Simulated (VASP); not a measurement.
# LaAgSeO (P1) in VASP: a series of runs

Runs on LaAgSeO. Level: PBE. Tasks: single point.

Everything below comes from runs of VASP 6.6.1. Logs are shortened: lines on timing, memory, paths and dates and some standing lists are left out, and cuts for length are marked.

### Step 1. The cell of the first run

The typed cell holds 8 atoms: a = 4.176 Å, b = 4.178 Å, c = 9.309 Å, α = 89.89°, β = 89.64°, γ = 90.33°.

### Step 2. Single point, PBE

Input file INCAR:

```
PREC     = Accurate       # precision mode
ENCUT    = 520            # plane-wave cutoff, eV
EDIFF    = 1E-7           # SCF threshold, eV
ISMEAR   = 1              # smearing method
SIGMA    = 0.15           # smearing width, eV
LREAL    = F              # projectors in reciprocal space
LASPH    = T              # aspherical terms in the spheres
NELM     = 100            # most SCF steps
ALGO     = Normal         # electronic algorithm
ISIF     = 2              # what is computed and relaxed
LWAVE    = F              # write WAVECAR
LCHARG   = F              # write CHGCAR
GGA      = PE             # functional
NBANDS   = 44             # bands
```

Input file KPOINTS:

```
regular mesh
0
Gamma
  4 4 2
```

Input file POSCAR:

```
LaAgSeO
1.0
    4.1756190000     -0.0119470000      0.0132660000
   -0.0119470000      4.1774870000      0.0040900000
    0.0295630000      0.0091140000      9.3086390000
La Se O Ag
2 2 2 2
Direct
    0.2277823424      0.2637980178      0.1502661458
    0.7339509557      0.7663495165      0.8639861356
    0.1974475831      0.2517849540      0.6963500099
    0.7585866795      0.7531278482      0.3037129591
    0.7235179751      0.2297656215      0.0183204085
    0.2992683160      0.7131836959     -0.0005770999
    0.7801192856      0.2573515325      0.4851221935
    0.2981574457      0.7491397333      0.4972119621
```

Potentials or basis: VASP PAW PBE potentials, release 64 (La, Se, O, Ag).

The run is started by

```sh
$ cat potpaw_PBE.64/La/POTCAR potpaw_PBE.64/Se/POTCAR potpaw_PBE.64/O/POTCAR potpaw_PBE.64/Ag/POTCAR > POTCAR
$ mpirun -np 1 vasp_std > vasp.out
```

OUTCAR:

```text
PREC = Accurate
   ENCUT = 520
   EDIFF = 1E-7
   ISMEAR = 1
   LREAL = F
   LASPH = T
   NELM = 100
   ISIF = 2
   GGA = PE

 ion  position               nearest neighbor table
   1  0.228  0.264  0.150-   6 2.36   5 2.41   5 2.45   6 2.71   4 3.17   4 3.21   7 3.62
   2  0.734  0.766  0.864-   6 2.21   5 2.41   5 2.66   6 2.69   3 3.19
   3  0.197  0.252  0.696-   7 2.64   8 2.81   8 2.84   7 3.12   2 3.19
   4  0.759  0.753  0.304-   8 2.63   7 2.67   7 2.70   8 2.89   1 3.17   1 3.21
   5  0.724  0.230  0.018-   1 2.41   2 2.41   1 2.45   2 2.66
   6  0.299  0.713  0.999-   2 2.21   1 2.36   2 2.69   1 2.71
   7  0.780  0.257  0.485-   3 2.64   4 2.67   4 2.70   8 2.89   8 2.92   8 2.98   8 3.04   3 3.12
                             1 3.62
   8  0.298  0.749  0.497-   4 2.63   3 2.81   3 2.84   7 2.89   4 2.89   7 2.92   7 2.98   7 3.04

  LATTYP: Found a triclinic cell.
 ALAT       =     4.1756571639
 B/A-ratio  =     2.4490776226
 C/A-ratio  =     1.0004427858
 COS(alpha) =     0.0005605526
 COS(beta)  =     0.0057177971
 COS(gamma) =     0.4140970709

  Lattice vectors:

 A1 = (   4.1756190000,  -0.0119470000,   0.0132660000)
 A2 = (   4.2051820000,  -0.0028330000,   9.3219050000)
 A3 = (   0.0119470000,  -4.1774870000,  -0.0040900000)

Analysis of symmetry for initial positions (statically):
=====================================================================
 Subroutine PRICEL returns:
 Original cell was already a primitive cell.

 Routine SETGRP: Setting up the symmetry group for a
 triclinic supercell.

 Subroutine GETGRP returns: Found  1 space group operations
 (whereof  1 operations were pure point group operations)
 out of a pool of  2 trial point group operations.

The static configuration has the point symmetry C_1 .

Analysis of symmetry for dynamics (positions and initial velocities):
=====================================================================
 Subroutine PRICEL returns:
 Original cell was already a primitive cell.

 Routine SETGRP: Setting up the symmetry group for a
 triclinic supercell.

 Subroutine GETGRP returns: Found  1 space group operations
 (whereof  1 operations were pure point group operations)
 out of a pool of  2 trial point group operations.

The dynamic configuration has the point symmetry C_1 .

[... 106 lines left out ...]
   LREAL  =      F    real-space projection
   EDIFFG = 0.1E-05   stopping-criterion for IOM
   NSW    =      0    number of steps for IOM
   IBRION =     -1    ionic relax: 0-MD 1-quasi-New 2-CG
   NFREE  =      0    steps in history (QN), initial steepest desc. (CG)
   ISIF   =      2    stress and relaxation
   ISYM   =      2    0-nonsym 1-usesym 2-fastsym
   POTIM  = 0.5000    time-step for ionic-motion
   TEBEG  =    0.0;   TEEND  =   0.0 temperature during run
   PSTRESS=    0.0 pullay stress
   NELECT =      68.0000    total number of electrons
   NUPDOWN=      -1.0000    fix difference up-down
   EMIN   =  10.00;   EMAX   =-10.00  energy-range for DOS
   EFERMI =   0.00;   METHOD = LEGACY
   ISMEAR =     1;   SIGMA  =   0.15  broadening in eV -4-tet -1-fermi 0-gaus
   EFERMI_NEDOS =   21; number of points for ismear=-14 and -15
   IALGO  =     38    algorithm
   IMIX   =      4    mixing-type and parameters
     AMIX     =   0.40;   BMIX     =  1.00
     AMIX_MAG =   1.60;   BMIX_MAG =  1.00
  volume/ion in A,a.u.               =      20.30       136.97
  Fermi-wavevector in a.u.,A,eV,Ry     =   1.224823  2.314579 20.411331  1.500190
  Thomas-Fermi vector in A             =   2.359883
   LORBIT       =      0    0 simple, 1 ext, 2 COOP (PROOUT), +10 PAW based schemes
   GGA     = PE    functional components
   LHFCALC =     F    Hartree Fock is set to
   AEXX    =    0.0000 exact exchange contribution
   IVDW    =     0    specifies the selected vdW correction
   LEPSILON=     F    determine dielectric tensor
   LRPA    =     F    only Hartree local field effects (RPA)
 non-spin polarized calculation
 Methfessel and Paxton  Order N= 1 SIGMA  =   0.15
  energy-cutoff  :      520.00
  volume of cell :      162.37
 maximum number of plane-waves:      4394
   NGX = 15   NGY = 15   NGZ = 35

 number of electron      68.0000005 magnetization

 Free energy of the ion-electron system (eV)
  ---------------------------------------------------
  ext. energy  EPLUGINS =         0.00000000
  ---------------------------------------------------
  free energy    TOTEN  =       -47.47560593 eV

  energy without entropy =      -47.47615867  energy(sigma->0) =      -47.47579018

 E-fermi :   6.2456     XC(G=0): -10.3808

 val. band max:        6.1307967968   @ k =   0.0000   0.0000   0.0000
 cond. band min:       7.5037380616   @ k =   0.0000   0.0000   0.0000
 fundamental gap:      1.3729412648
 Fermi energy:         6.2455752314

 k-point     1 :       0.0000    0.0000    0.0000
  band No.  band energies     occupation
      1     -25.2659      2.00000
      2     -25.1458      2.00000
      3     -11.8074      2.00000
      4     -10.5134      2.00000
      5      -9.0556      2.00000
      6      -8.9500      2.00000
[... 929 lines left out ...]
     43       9.7653      0.00000
     44       9.7832      0.00000

------------------------ aborting loop because EDIFF is reached ----------------------------------------

  FORCE on cell =-STRESS in cart. coord.  units (eV):
  Direction    XX          YY          ZZ          XY          YZ          ZX
  --------------------------------------------------------------------------------------
  -------------------------------------------------------------------------------------
  Total       -1.2824073     -0.4276491     -1.4447360      0.2221254     -0.1847193      0.1042966
  in kB      -12.6538523     -4.2197269    -14.2555923      2.1917702     -1.8226743      1.0291221
  external PRESSURE =     -10.3763905 kB  Pullay stress =       0.0000000 kB

 VOLUME and BASIS-vectors are now :
 -----------------------------------------------------------------------------
  energy-cutoff  :      520.00
  volume of cell :      162.37
      direct lattice vectors                 reciprocal lattice vectors
     4.175619000 -0.011947000  0.013266000     0.239489831  0.000685651 -0.000761259
    -0.011947000  4.177487000  0.004090000     0.000685651  0.239380556 -0.000236553
     0.029563000  0.009114000  9.308639000    -0.000341605 -0.000106155  0.107428279

 POSITION                                       TOTAL-FORCE (eV/Angst)
 -----------------------------------------------------------------------------------
      0.95242      1.10066      1.40287         0.606484     -0.242823     -1.980765
      3.08109      3.20052      8.05541         0.103433     -0.324292      1.455257
      0.84204      1.05582      6.48572         0.500848     -0.012107     -0.074662
      3.16755      3.13989      2.84030        -0.136337      0.008049     -0.035482
      3.01893      0.95137      0.18108         0.980438      0.018330     -0.234525
      1.27066      2.98485      9.31015        -1.725733      0.548408      0.285153
      3.26875      1.07018      4.52723        -0.019090     -0.079534      0.221430
      1.25074      3.13049      4.63539        -0.310044      0.083969      0.363594
 -----------------------------------------------------------------------------------
    total drift:                               -0.000034      0.000217     -0.000727

  FREE ENERGIE OF THE ION-ELECTRON SYSTEM (eV)
  ---------------------------------------------------
  free  energy   TOTEN  =       -47.4756059329 eV

  energy  without entropy=      -47.4761586675  energy(sigma->0) =      -47.47579018
```

OSZICAR:

```text
N       E                     dE             d eps       ncg     rms          rms(c)
DAV:   1     0.757350478189E+03    0.75735E+03   -0.27207E+04  1800   0.214E+03
DAV:   2     0.147430766201E+03   -0.60992E+03   -0.56313E+03  1996   0.413E+02
DAV:   3    -0.211970983166E+02   -0.16863E+03   -0.15982E+03  2444   0.206E+02
[... 11 lines left out ...]
DAV:  15    -0.474756047677E+02    0.10394E-04   -0.90751E-05  2952   0.462E-02    0.666E-03
DAV:  16    -0.474756058484E+02   -0.10808E-05   -0.18509E-05  2632   0.231E-02    0.406E-03
DAV:  17    -0.474756060615E+02   -0.21308E-06   -0.23833E-06  2968   0.111E-02    0.297E-03
DAV:  18    -0.474756059723E+02    0.89216E-07   -0.22180E-06  2672   0.734E-03    0.150E-03
DAV:  19    -0.474756059329E+02    0.39392E-07   -0.56365E-07  2312   0.427E-03
   1 F= -.47475606E+02 E0= -.47475790E+02  d E =0.552735E-03
```

It took 2.1 min on 1 thread of Intel Xeon Platinum 8559C (Emerald Rapids), shared host; peak memory 0.36 GiB.

Results:

* Free energy: -47.4756 eV
* Pressure: -1.0 GPa
* Largest force: 2.086 eV/Å
* Band gap on the k mesh: 1.37 eV

Forces on the atoms (eV/Å):
```
La   0.606 -0.243 -1.981
La   0.103 -0.324  1.455
Se   0.501 -0.012 -0.075
Se  -0.136  0.008 -0.035
O    0.980  0.018 -0.235
O   -1.726  0.548  0.285
Ag  -0.019 -0.080  0.221
Ag  -0.310  0.084  0.364
```

Stress tensor (GPa, compression positive):
```
-1.27  0.22  0.10
 0.22 -0.42 -0.18
 0.10 -0.18 -1.43
```

Levels at points of the mesh, in eV from the valence-band top:
```
           k point  band 30  band 31  band 32  band 33  band 34  band 35  band 36  band 37  band 38  band 39
(0.00, 0.00, 0.00)    -1.47    -1.37    -0.62    -0.18     0.00     1.37     2.33     2.73     2.87     3.41
(0.50, 0.00, 0.00)    -1.81    -1.04    -0.87    -0.82    -0.68     1.80     2.37     2.99     3.08     3.43
(0.00, 0.50, 0.00)    -1.82    -1.04    -0.95    -0.79    -0.75     2.22     2.31     3.00     3.16     3.45
(0.50, 0.50, 0.00)    -1.70    -1.60    -1.51    -1.38    -1.26     2.56     2.95     3.29     3.31     3.47
(0.00, 0.00, 0.50)    -1.42    -0.96    -0.90    -0.39    -0.24     1.92     2.23     2.80     2.81     3.38
(0.50, 0.00, 0.50)    -1.65    -1.09    -0.76    -0.67    -0.57     1.92     2.34     2.91     3.11     3.41
(0.00, 0.50, 0.50)    -1.59    -1.14    -0.95    -0.72    -0.68     2.31     2.35     2.98     3.14     3.41
(0.50, 0.50, 0.50)    -1.65    -1.58    -1.45    -1.36    -1.23     2.58     2.97     3.34     3.39     3.42
```

Caveat: spin-orbit coupling is left out, which moves the levels of the heavy elements; forces of over 1 eV/Å act on the atoms, so gaps and moduli don't describe the material at rest. A k mesh can miss the band edges.

### Step 3. Single point, PBE

Input file INCAR:

```
PREC = Accurate
ENCUT = 520
EDIFF = 1E-7
ISMEAR = 1
SIGMA = 0.15
LREAL = F
LASPH = T
NELM = 100
ALGO = Normal
ISIF = 2
LWAVE = F
LCHARG = T
GGA = PE
LELF = T
LVHAR = T
NBANDS = 44
```

Input file KPOINTS:

```
Automatic mesh
0
Gamma
  4 4 2
```

Input file POSCAR:

```
LaAgSeO
1.0
    4.1756190000     -0.0119470000      0.0132660000
   -0.0119470000      4.1774870000      0.0040900000
    0.0295630000      0.0091140000      9.3086390000
La Se O Ag
2 2 2 2
Direct
    0.2162249461      0.2610613015      0.1520788183
    0.7329593207      0.7646367983      0.8649748043
    0.1761726599      0.2578510138      0.6984284473
    0.7666539461      0.7547332981      0.3030144052
    0.7279003118      0.2261739054      0.0255294703
    0.2923234416      0.7039395311      0.0014426303
    0.7902703839      0.2544335641      0.4832624447
    0.3142151740      0.7540746266      0.4930852358
```

Potentials or basis: VASP PAW PBE potentials, release 64 (La, Se, O, Ag).

The run is started by

```sh
$ cat potpaw_PBE.64/La/POTCAR potpaw_PBE.64/Se/POTCAR potpaw_PBE.64/O/POTCAR potpaw_PBE.64/Ag/POTCAR > POTCAR
$ mpirun -np 1 vasp_std > vasp.out
```

Run time: 1.8 min. Hardware: 1 thread of Intel Xeon Platinum 8559C (Emerald Rapids), shared host; peak memory 0.36 GiB.

It converged, with:

```
Free energy            : -47.3336 eV
Pressure               : -0.6 GPa
Largest force          : 2.116 eV/Å
Band gap on the k mesh : 1.45 eV
```

Forces in eV/Å, atoms in the order of the input:
```
La   0.841 -0.240 -1.927
La  -0.065 -0.316  1.706
Se   0.745 -0.039 -0.036
Se  -0.237 -0.080  0.061
O    0.735 -0.073 -0.511
O   -1.476  0.728  0.035
Ag  -0.045  0.012  0.144
Ag  -0.498  0.008  0.526
```

Stress tensor (GPa, compression positive):
```
-0.88  0.31  0.18
 0.31 -0.06 -0.17
 0.18 -0.17 -0.80
```

Levels at points of the mesh, in eV from the valence-band top:
| k point | band 30 | band 31 | band 32 | band 33 | band 34 | band 35 | band 36 | band 37 | band 38 | band 39 |
| --- | --- | --- | --- | --- | --- | --- | --- | --- | --- | --- |
| (0.00, 0.00, 0.00) | -1.44 | -1.22 | -0.58 | -0.24 | 0.00 | 1.45 | 2.43 | 2.74 | 2.89 | 3.44 |
| (0.50, 0.00, 0.00) | -1.74 | -1.10 | -0.86 | -0.77 | -0.62 | 1.73 | 2.46 | 3.07 | 3.10 | 3.48 |
| (0.00, 0.50, 0.00) | -1.75 | -1.02 | -0.91 | -0.78 | -0.63 | 2.30 | 2.33 | 3.06 | 3.19 | 3.46 |
| (0.50, 0.50, 0.00) | -1.64 | -1.53 | -1.43 | -1.32 | -1.16 | 2.45 | 3.00 | 3.31 | 3.36 | 3.53 |
| (0.00, 0.00, 0.50) | -1.39 | -0.93 | -0.82 | -0.44 | -0.24 | 1.97 | 2.34 | 2.80 | 2.86 | 3.43 |
| (0.50, 0.00, 0.50) | -1.61 | -1.14 | -0.75 | -0.66 | -0.51 | 1.84 | 2.46 | 2.99 | 3.14 | 3.47 |
| (0.00, 0.50, 0.50) | -1.50 | -1.13 | -0.96 | -0.70 | -0.58 | 2.37 | 2.40 | 3.01 | 3.14 | 3.40 |
| (0.50, 0.50, 0.50) | -1.59 | -1.51 | -1.43 | -1.24 | -1.12 | 2.45 | 2.97 | 3.36 | 3.46 | 3.49 |

Caveat: spin-orbit coupling is left out, which moves the levels of the heavy elements; forces of over 1 eV/Å act on the atoms, so gaps and moduli don't describe the material at rest. A k mesh can miss the band edges.
